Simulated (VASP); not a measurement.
# Ba2YRuO5 (a cell with a defect) in VASP: single point with PBE

Aim: the single point of Ba2YRuO5 (a cell with a defect) with PBE.

Everything below comes from runs of VASP 6.6.1. Logs are shortened: lines on timing, memory, paths and dates and some standing lists are left out, and cuts for length are marked.

## Step 1: The cell of the first run

The cell holds a defect, 9 atoms: a = 5.918 Å, b = 5.918 Å, c = 5.918 Å, α = 60.00°, β = 60.00°, γ = 60.00°.

## Step 2: Single point, PBE

INCAR reads:

```
PREC = Accurate ; ENCUT = 520
EDIFF = 1E-6 ; ISMEAR = -1
SIGMA = 0.1 ; LREAL = F
LASPH = T ; NELM = 120
ALGO = Normal ; ISIF = 2
LWAVE = F ; LCHARG = T
GGA = PE ; LELF = T
LVHAR = T ; NBANDS = 48
GGA_COMPAT = F
```

KPOINTS reads:

```
regular mesh
0
Gamma
  3 3 3
```

POSCAR reads:

```
Ba2YRuO5
1.0
    0.0000000000      4.1846430000      4.1846430000
    4.1846430000      0.0000000000      4.1846430000
    4.1846430000      4.1846430000      0.0000000000
O Ba Y Ru
5 2 1 1
Direct
    0.7302188024      0.2703972597      0.2429251432
    0.2709585979      0.7258576180      0.2444583684
    0.5009047367      0.4982280448      0.8042517605
    0.2563139795      0.2509973969      0.7175098330
    0.7462055903      0.7479603397      0.2238544602
    0.2455874970      0.2433524198      0.2669682934
    0.7549990525      0.7533917469      0.7578779122
    0.0015155415     -0.0006934881      0.0204478614
    0.5012223265      0.4991124691      0.4891952551
```

Potentials or basis: VASP PAW PBE potentials, release 64 (O, Ba_sv, Y_sv, Ru_pv).

Run with:

```
$ cat potpaw_PBE.64/O/POTCAR potpaw_PBE.64/Ba_sv/POTCAR potpaw_PBE.64/Y_sv/POTCAR potpaw_PBE.64/Ru_pv/POTCAR > POTCAR
$ mpirun -np 1 vasp_std > vasp.out
```

OUTCAR:

```text
PREC = Accurate
   ENCUT = 520
   EDIFF = 1E-6
   ISMEAR = -1
   LREAL = F
   LASPH = T
   NELM = 120
   ISIF = 2
   GGA = PE

 ion  position               nearest neighbor table
   1  0.730  0.270  0.243-   9 1.99   8 2.08   7 2.87   6 2.88   6 3.04   7 3.06
   2  0.271  0.726  0.244-   9 1.99   8 2.08   6 2.87   7 2.88   7 3.05   6 3.06
   3  0.501  0.498  0.804-   9 1.86   7 2.46   6 2.46
   4  0.256  0.251  0.718-   9 2.07   8 2.14   6 2.72   7 2.96   7 2.98   6 3.20
   5  0.746  0.748  0.224-   9 2.07   8 2.14   7 2.72   6 2.96   6 2.98   7 3.20
   6  0.246  0.243  0.267-   3 2.46   4 2.72   2 2.87   1 2.88   5 2.96   5 2.98   1 3.04   2 3.06
                             4 3.20   9 3.55   8 3.55   9 3.60   9 3.60   8 3.64   8 3.65   8 3.65
   7  0.755  0.753  0.758-   3 2.46   5 2.72   1 2.87   2 2.88   4 2.96   4 2.98   2 3.05   1 3.06
                             5 3.20   9 3.54   8 3.56   9 3.61   9 3.61   8 3.64   8 3.64   8 3.65
   8  0.002  0.999  0.020-   2 2.08   1 2.08   4 2.14   5 2.14   6 3.55   7 3.56   7 3.64   6 3.64
                             7 3.64   7 3.65   6 3.65   6 3.65
   9  0.501  0.499  0.489-   3 1.86   1 1.99   2 1.99   4 2.07   5 2.07   7 3.54   6 3.55   6 3.60
                             6 3.60   7 3.61   7 3.61   7 3.75   6 3.76

  LATTYP: Found a face centered cubic cell.
 ALAT       =     8.3692860000

  Lattice vectors:

 A1 = (   0.0000000000,   4.1846430000,   4.1846430000)
 A2 = (   4.1846430000,   0.0000000000,   4.1846430000)
 A3 = (   4.1846430000,   4.1846430000,   0.0000000000)

Analysis of symmetry for initial positions (statically):
=====================================================================
 Subroutine PRICEL returns:
 Original cell was already a primitive cell.

 Routine SETGRP: Setting up the symmetry group for a
 face centered cubic supercell.

 Subroutine GETGRP returns: Found  1 space group operations
 (whereof  1 operations were pure point group operations)
 out of a pool of 48 trial point group operations.

The static configuration has the point symmetry C_1 .

Analysis of symmetry for dynamics (positions and initial velocities):
=====================================================================
 Subroutine PRICEL returns:
 Original cell was already a primitive cell.

 Routine SETGRP: Setting up the symmetry group for a
 face centered cubic supercell.

 Subroutine GETGRP returns: Found  1 space group operations
 (whereof  1 operations were pure point group operations)
 out of a pool of 48 trial point group operations.

The dynamic configuration has the point symmetry C_1 .

 Subroutine INISYM returns: Found  1 space group operations
 (whereof  1 operations are pure point group operations),
 and found     1 'primitive' translations

----------------------------------------------------------------------------------------

                                     Primitive cell

  volume of cell :     146.5566

  direct lattice vectors                    reciprocal lattice vectors
     0.000000000  4.184643000  4.184643000    -0.119484506  0.119484506  0.119484506
     4.184643000  0.000000000  4.184643000     0.119484506 -0.119484506  0.119484506
     4.184643000  4.184643000  0.000000000     0.119484506  0.119484506 -0.119484506

  length of vectors
     5.917978884  5.917978884  5.917978884     0.206953234  0.206953234  0.206953234

  position of ions in fractional coordinates (direct lattice)
     0.730218802  0.270397260  0.242925143
     0.270958598  0.725857618  0.244458368
     0.500904737  0.498228045  0.804251761
     0.256313979  0.250997397  0.717509833
     0.746205590  0.747960340  0.223854460
     0.245587497  0.243352420  0.266968293
     0.754999052  0.753391747  0.757877912
     0.001515541  0.999306512  0.020447861
     0.501222326  0.499112469  0.489195255

  ion indices of the primitive-cell ions
   primitive index   ion index
                 1           1
                 2           2
                 3           3
                 4           4
                 5           5
                 6           6
                 7           7
                 8           8
                 9           9

----------------------------------------------------------------------------------------

 KPOINTS: regular mesh

Automatic generation of k-mesh.
 Grid dimensions read from file:
 generate k-points for:    3    3    3

 Generating k-lattice:

  Cartesian coordinates                     Fractional coordinates (reciprocal lattice)
    -0.039828169  0.039828169  0.039828169     0.333333333  0.000000000  0.000000000
     0.039828169 -0.039828169  0.039828169     0.000000000  0.333333333  0.000000000
     0.039828169  0.039828169 -0.039828169     0.000000000  0.000000000  0.333333333

  Length of vectors
     0.068984411  0.068984411  0.068984411

  Shift w.r.t. Gamma in fractional coordinates (k-lattice)
     0.000000000  0.000000000  0.000000000

 Subroutine IBZKPT returns following result:
 ===========================================

 Found     14 irreducible k-points:

 Following reciprocal coordinates:
            Coordinates               Weight
  0.000000  0.000000  0.000000      1.000000
  0.333333  0.000000  0.000000      2.000000
  0.000000  0.333333  0.000000      2.000000
  0.000000  0.000000  0.333333      2.000000
  0.333333  0.333333  0.333333      2.000000
  0.333333  0.333333  0.000000      2.000000
  0.000000  0.333333  0.333333      2.000000
  0.333333  0.000000  0.333333      2.000000
 -0.333333  0.333333  0.000000      2.000000
  0.000000 -0.333333  0.333333      2.000000
  0.333333  0.000000 -0.333333      2.000000
  0.333333  0.333333 -0.333333      2.000000
 -0.333333  0.333333 -0.333333      2.000000
  0.333333 -0.333333 -0.333333      2.000000
   k-points           NKPTS =     14   k-points in BZ     NKDIM =     14   number of bands    NBANDS=     48
   number of dos      NEDOS =    301   number of ions     NIONS =      9
   total plane-waves  NPLWV = 110592
   dimension x,y,z NGX =    48 NGY =   48 NGZ =   48
   dimension x,y,z NGXF=    96 NGYF=   96 NGZF=   96
   ions per type =               5   2   1   1
   NGX,Y,Z   is equivalent  to a cutoff of  13.48, 13.48, 13.48 a.u.
   NGXF,Y,Z  is equivalent  to a cutoff of  26.97, 26.97, 26.97 a.u.
 SYSTEM =  unknown system
   PREC   = accura    normal or accurate (medium, high low for compatibility)
   ISTART =      0    job   : 0-new  1-cont  2-samecut
   ICHARG =      2    charge: 1-file 2-atom 10-const
   ISPIN  =      1    spin polarized calculation?
   LNONCOLLINEAR =      F non collinear calculations
   LSORBIT =      F    spin-orbit coupling
   LASPH  =      T    aspherical Exc in radial PAW
   ENCUT  =  520.0 eV  38.22 Ry    6.18 a.u.  11.00 11.00 11.00*2*pi/ulx,y,z
   NELM   =    120;   NELMIN=  2; NELMDL= -5     # of ELM steps
   EDIFF  = 0.1E-05   stopping-criterion for ELM
   LREAL  =      F    real-space projection
   EDIFFG = 0.1E-04   stopping-criterion for IOM
   NSW    =      0    number of steps for IOM
   IBRION =     -1    ionic relax: 0-MD 1-quasi-New 2-CG
   NFREE  =      0    steps in history (QN), initial steepest desc. (CG)
   ISIF   =      2    stress and relaxation
   ISYM   =      2    0-nonsym 1-usesym 2-fastsym
   POTIM  = 0.5000    time-step for ionic-motion
   TEBEG  =    0.0;   TEEND  =   0.0 temperature during run
   PSTRESS=    0.0 pullay stress
   NELECT =      75.0000    total number of electrons
   NUPDOWN=      -1.0000    fix difference up-down
   EMIN   =  10.00;   EMAX   =-10.00  energy-range for DOS
   EFERMI =   0.00;   METHOD = LEGACY
   ISMEAR =    -1;   SIGMA  =   0.10  broadening in eV -4-tet -1-fermi 0-gaus
   EFERMI_NEDOS =   21; number of points for ismear=-14 and -15
   IALGO  =     38    algorithm
   IMIX   =      4    mixing-type and parameters
     AMIX     =   0.40;   BMIX     =  1.00
     AMIX_MAG =   1.60;   BMIX_MAG =  1.00
  volume/ion in A,a.u.               =      16.28       109.89
  Fermi-wavevector in a.u.,A,eV,Ry     =   1.309464  2.474528 23.329849  1.714696
  Thomas-Fermi vector in A             =   2.440061
   LORBIT       =      0    0 simple, 1 ext, 2 COOP (PROOUT), +10 PAW based schemes
   GGA     = PE    functional components
   LHFCALC =     F    Hartree Fock is set to
   AEXX    =    0.0000 exact exchange contribution
   IVDW    =     0    specifies the selected vdW correction
   LEPSILON=     F    determine dielectric tensor
   LRPA    =     F    only Hartree local field effects (RPA)
 non-spin polarized calculation
  energy-cutoff  :      520.00
  volume of cell :      146.56
 maximum number of plane-waves:      3980
 NGX is ok and might be reduce to    48
   NGX = 21   NGY = 21   NGZ = 21

 number of electron      75.0000000 magnetization

 Free energy of the ion-electron system (eV)
  ---------------------------------------------------
  ext. energy  EPLUGINS =         0.00000000
  ---------------------------------------------------
  free energy    TOTEN  =       -63.49566669 eV

  energy without entropy =      -63.31665059  energy(sigma->0) =      -63.40615864

 E-fermi :   4.6976     XC(G=0): -10.4204

 val. band max:        4.6938455482   @ k =   0.3333   0.0000   0.0000
 cond. band min:       4.6983144601   @ k =   0.0000   0.3333   0.0000
 fundamental gap:      0.0044689119
 Fermi energy:         4.6976297455

 k-point     1 :       0.0000    0.0000    0.0000
  band No.  band energies     occupation
      1     -39.2751      2.00000
      2     -38.4907      2.00000
      3     -38.4321      2.00000
      4     -37.2149      2.00000
      5     -22.7740      2.00000
      6     -22.6280      2.00000
[... 40 lines left out ...]
     47       8.7096      0.00000
     48       8.8135      0.00000

 k-point     2 :       0.3333    0.0000    0.0000
  band No.  band energies     occupation
      1     -39.2751      2.00000
      2     -38.4908      2.00000
      3     -38.4321      2.00000
      4     -37.2148      2.00000
      5     -22.7377      2.00000
      6     -22.6616      2.00000
[... 604 lines left out ...]
 k-point    14 :       0.3333   -0.3333   -0.3333
  band No.  band energies     occupation
      1     -39.2752      2.00000
      2     -38.4908      2.00000
      3     -38.4321      2.00000
      4     -37.2147      2.00000
      5     -22.7051      2.00000
      6     -22.6904      2.00000
[... 40 lines left out ...]
     47       9.5095      0.00000
     48       9.8128      0.00000

------------------------ aborting loop because EDIFF is reached ----------------------------------------

  FORCE on cell =-STRESS in cart. coord.  units (eV):
  Direction    XX          YY          ZZ          XY          YZ          ZX
  --------------------------------------------------------------------------------------
  -------------------------------------------------------------------------------------
  Total        4.0393163      4.0380341      7.3619728      4.9042917      0.0087963      0.0331570
  in kB       44.1583880     44.1443706     80.4821476     53.6144232      0.0961620      0.3624773
  external PRESSURE =      56.2616354 kB  Pullay stress =       0.0000000 kB

 VOLUME and BASIS-vectors are now :
 -----------------------------------------------------------------------------
  energy-cutoff  :      520.00
  volume of cell :      146.56
      direct lattice vectors                 reciprocal lattice vectors
     0.000000000  4.184643000  4.184643000    -0.119484506  0.119484506  0.119484506
     4.184643000  0.000000000  4.184643000     0.119484506 -0.119484506  0.119484506
     4.184643000  4.184643000  0.000000000     0.119484506  0.119484506 -0.119484506

 POSITION                                       TOTAL-FORCE (eV/Angst)
 -----------------------------------------------------------------------------------
      2.14807      4.07226      4.18722        -0.066173      0.011480      0.025829
      4.06043      2.15684      4.17132         0.014086     -0.068871      0.027864
      5.45041      5.46161      4.18101        -0.168047     -0.163159      0.004373
      4.05286      4.07511      2.12292         0.041938      0.040402     -0.019365
      4.06670      4.05935      6.25255         0.019406      0.031784     -0.042050
      2.13551      2.14486      2.04604         0.028966      0.032681     -0.189306
      6.32412      6.33085      6.31208         0.015276      0.015857      0.252531
      4.26731      0.09191      4.18808         0.008163     -0.001241     -0.047797
      4.13571      4.14454      4.18604         0.106385      0.101067     -0.012078
 -----------------------------------------------------------------------------------
    total drift:                               -0.000138     -0.000254      0.000319

  FREE ENERGIE OF THE ION-ELECTRON SYSTEM (eV)
  ---------------------------------------------------
  free  energy   TOTEN  =       -63.4956666885 eV

  energy  without entropy=      -63.3166505935  energy(sigma->0) =      -63.40615864
```

It took 5.9 min on 1 thread of Intel Xeon 8259CL, shared host; peak memory 0.4 GiB.

What came out:

```
Free energy            : -63.4957 eV
Pressure               : 5.6 GPa
Largest force          : 0.253 eV/Å
Band gap on the k mesh : zero (an odd number of electrons rules out a gap without spin polarisation)
```

Forces in eV/Å, atoms in the order of the input:
```
O   -0.066  0.011  0.026
O    0.014 -0.069  0.028
O   -0.168 -0.163  0.004
O    0.042  0.040 -0.019
O    0.019  0.032 -0.042
Ba   0.029  0.033 -0.189
Ba   0.015  0.016  0.253
Y    0.008 -0.001 -0.048
Ru   0.106  0.101 -0.012
```

Levels at points of the mesh, in eV from the Fermi level:
```tsv
k point	band 34	band 35	band 36	band 37	band 38	band 39	band 40	band 41	band 42	band 43
(0.00, 0.00, 0.00)	-2.41	-2.19	-0.75	-0.49	-0.10	1.02	1.03	2.31	2.32	3.30
```

Caveat: the k points lie up to 0.43 Å⁻¹ apart, too coarse for converged energies and pressures of a metal; spin-orbit coupling is left out, which moves the levels of the heavy elements; an odd number of electrons without spin polarisation forces a metal; a magnetic or distorted state may lie lower.
